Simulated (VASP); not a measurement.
## GaW: single point with PBE

GaW:

```xyz
4
Lattice="0.0000 3.3378 -0.0034 0.0041 0.0027 2.7667 6.6995 -0.0001 -0.0110" Properties=species:S:1:pos:R:3 pbc="T T T"
Ga    1.6770    1.6703    1.3789
Ga    5.0267    1.6703    1.3734
W     3.3498    3.3379   -0.0092
W     6.6996    3.3377   -0.0141
```

| Item | Value |
| --- | --- |
| Program | VASP 6.6.1 |
| Task | single point |
| Functional | PBE |
| Potentials or basis | VASP PAW PBE potentials, release 64 (Ga_d, W_sv) |
| Cutoff | 520 eV |
| k mesh | 8 × 8 × 4 |
| Occupations | gaussian, width 0.2 eV |
| Spin | no spin polarisation |
| Dipole correction | no |
| Further INCAR settings | ALGO = Fast; EDIFF = 1e-07; NBANDS = 35 |

The pressure is 0.4 GPa. The band gap on the k mesh is zero (bands 27 and 28 overlap by 2.96 eV).

Stress tensor (GPa, compression positive):
```
0.24 0.00 0.01
0.00 0.34 0.00
0.01 0.00 0.66
```

Levels at points of the mesh, in eV from the Fermi level:
```tsv
k point	band 23	band 24	band 25	band 26	band 27	band 28	band 29	band 30	band 31	band 32
(0.00, 0.00, 0.00)	-3.15	-3.08	-2.36	0.64	0.84	1.94	2.18	2.26	2.43	2.45
(0.50, 0.00, 0.00)	-3.20	-3.18	-3.08	-2.41	0.84	1.54	1.55	2.02	2.15	2.49
(0.00, 0.50, 0.00)	-2.47	-2.35	-2.31	-1.89	-1.50	-1.19	-0.09	1.15	2.87	4.62
(0.50, 0.50, 0.00)	-2.84	-2.46	-1.75	-1.49	-1.21	-0.13	2.62	2.93	3.54	4.05
(0.00, 0.00, 0.50)	-3.21	-3.21	-1.40	-1.40	0.99	0.99	1.51	1.51	2.48	2.48
(0.50, 0.00, 0.50)	-2.84	-2.84	-2.81	-2.81	1.17	1.17	1.99	1.99	2.15	2.15
(0.00, 0.50, 0.50)	-1.94	-1.94	-1.80	-1.80	-1.42	-1.42	0.46	0.46	4.13	4.13
(0.50, 0.50, 0.50)	-4.09	-4.09	-0.85	-0.85	0.86	0.86	1.86	1.86	2.38	2.38
```

It took 2.6 min on 1 thread of AMD EPYC 9R45 96-Core Processor (Zen 5) (shared host), peak memory 0.33 GiB.

Caveat: spin-orbit coupling is left out, which moves the levels of the heavy elements.
